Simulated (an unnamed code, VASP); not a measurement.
Two plane-wave programs on In3Cl2

The input INCAR:

```
PREC = Accurate ; ENCUT = 600
EDIFF = 1E-7 ; ISMEAR = 0
SIGMA = 0.1 ; LREAL = F
LASPH = T ; NELM = 100
ALGO = Normal ; ISIF = 3
LWAVE = F ; LCHARG = F
GGA = PE ; IBRION = 2
NSW = 90 ; EDIFFG = -0.04
```

KPOINTS

```
Automatic mesh
0
Gamma
  6 6 4
```

POSCAR

```
In3Cl2
1.0
    4.8529073367      0.0000000000      0.0000000000
   -2.4264536683      4.2027410358      0.0000000000
    0.0000000000      0.0000000000      5.8594380734
In Cl
3 2
Direct
    0.0000000000      0.0000000000      0.0000000000
    0.3333333333      0.6666666667      0.6250000000
    0.6666666667      0.3333333333      0.3750000000
    0.3333333333      0.6666666667      0.1380000000
    0.6666666667      0.3333333333      0.8620000000
```

Input for the unnamed code:

```yaml
crystal:
  lattice:
    - [4.8529073367, 0.0, 0.0]
    - [-2.4264536683, 4.2027410358, 0.0]
    - [0.0, 0.0, 5.8594380734]
  atoms:
    - { symbol: In, position: [0.0, 0.0, 0.0] }
    - { symbol: In, position: [0.3333333333, 0.6666666667, 0.625] }
    - { symbol: In, position: [0.6666666667, 0.3333333333, 0.375] }
    - { symbol: Cl, position: [0.3333333333, 0.6666666667, 0.138] }
    - { symbol: Cl, position: [0.6666666667, 0.3333333333, 0.862] }
basis:
  ecutwfc: 420
kpoints:
  mp_grid: { grid: [6, 6, 4] }
hamiltonian:
  xc: pbe
scf:
  occupations: { method: gaussian, width: 0.1 }
  lower_state_search: "off"
output:
  forces: true
  stress: true
  eigenvalues: true
relax:
  adjacent_minimum: "off"
  f_tol: 0.04
  max_steps: 70
  cell: { stress_tol: 0.4 }
```

Alike in both runs: task relaxation of cell and atoms; functional PBE; k mesh 6 × 6 × 4; occupations gaussian, width 0.1 eV; no spin polarisation.

```csv
,VASP,unnamed code
version,VASP 6.6.1,unnamed code
potentials or method,"VASP PAW PBE potentials, release 64 (In_d, Cl), cutoff 600 eV","scalar-relativistic, plane waves, PAW"
valence electrons in the cell,53,53
```

```tsv
	VASP	unnamed code	unnamed code less VASP
gap on the k mesh at the Fermi level, each at its own relaxed structure (eV)	none	none	-
relaxed volume (Å³/atom)	32.49	32.45	-0.043
relaxed length of the cell vector where the two differ most in proportion (Å)	6.255	6.317	+0.0628
```

A gap of «none» marks a metal or a gap that the smearing closes.

Noted on VASP's run: the volume moved by over 15 %.

Run times:

|  | unnamed code | VASP |
| --- | --- | --- |
| wall time | 33 s | not given |
| run on | 1 thread | 1 core |
| processor | AMD EPYC 7B13 (Zen 3) | Intel Xeon 6975P-C (Granite Rapids) |
| launch command | `dft run input.yaml --threads 1 --pin off --max-ram 2560MiB --backend cpu --events-out ev --progress --plain --runs-dir out` | `mpirun -np 1 vasp_std > vasp.out` |

Each time is that of a single run on a host shared with other jobs, which can slow it. The unnamed code's time covers its whole relaxation, of 8 steps. The unnamed code was a development build.
